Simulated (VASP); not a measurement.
RbAg4:

```
CELL_PARAMETERS angstrom
5.34906 0.00000 0.00000
0.00000 5.34906 0.00000
0.00000 0.00000 5.34906
ATOMIC_POSITIONS crystal
Rb 0.00000 0.00000 0.00000
Ag 0.50000 0.00000 0.00000
Ag 0.00000 0.50000 0.00000
Ag 0.00000 0.00000 0.50000
Ag 0.50000 0.50000 0.50000
```

The cell was generated, and may not be a known phase.

- Program: VASP 6.6.1
- Task: relaxation of cell and atoms
- Functional: PBE
- Potentials or basis: VASP PAW PBE potentials, release 64 (Rb_sv, Ag)
- Cutoff: 500 eV
- k mesh: 3 × 3 × 3
- Occupations: gaussian, width 0.2 eV
- Spin: no spin polarisation

At the start: pressure 4.1 GPa; volume 30.61 Å³/atom.

Question: How do energy, volume and symmetry change on relaxing?

Answer: Over 4 steps the energy falls by 108.0 meV/atom and the volume is 41.30 Å³/atom (+34.9 %); space group Pm-3m (No. 221, to 0.1 Å) before and after.

The path:
```csv
step,energy change (eV),largest force (eV/Å),pressure (GPa),volume (Å³)
1,0.0000,0.0000,4.09,153.05
2,-0.3334,0.0000,2.05,171.00
3,-0.5207,0.0000,0.51,196.01
4,-0.5398,0.0000,0.09,206.48
```

Final structure:
```
Rb Ag
1.0
     5.91056    0.00000    0.00000
     0.00000    5.91056    0.00000
     0.00000    0.00000    5.91056
Rb Ag
1 4
Direct
  0.00000 0.00000 0.00000
  0.50000 0.00000 0.00000
  0.00000 0.50000 0.00000
  0.00000 0.00000 0.50000
  0.50000 0.50000 0.50000
```

Caveat: the k points lie up to 0.35 Å⁻¹ apart in the final cell, too coarse for converged energies and pressures of a metal; the volume moved by over 15 % at a fixed basis, so the end points are rough.

Run time: the PBE cell relaxation behind this (5 atoms in its input) needed 85 s on one MPI rank of Intel Xeon (Emerald Rapids). The command was `mpirun -np 1 vasp_std > vasp.out`. The host was shared, so the time is rough.
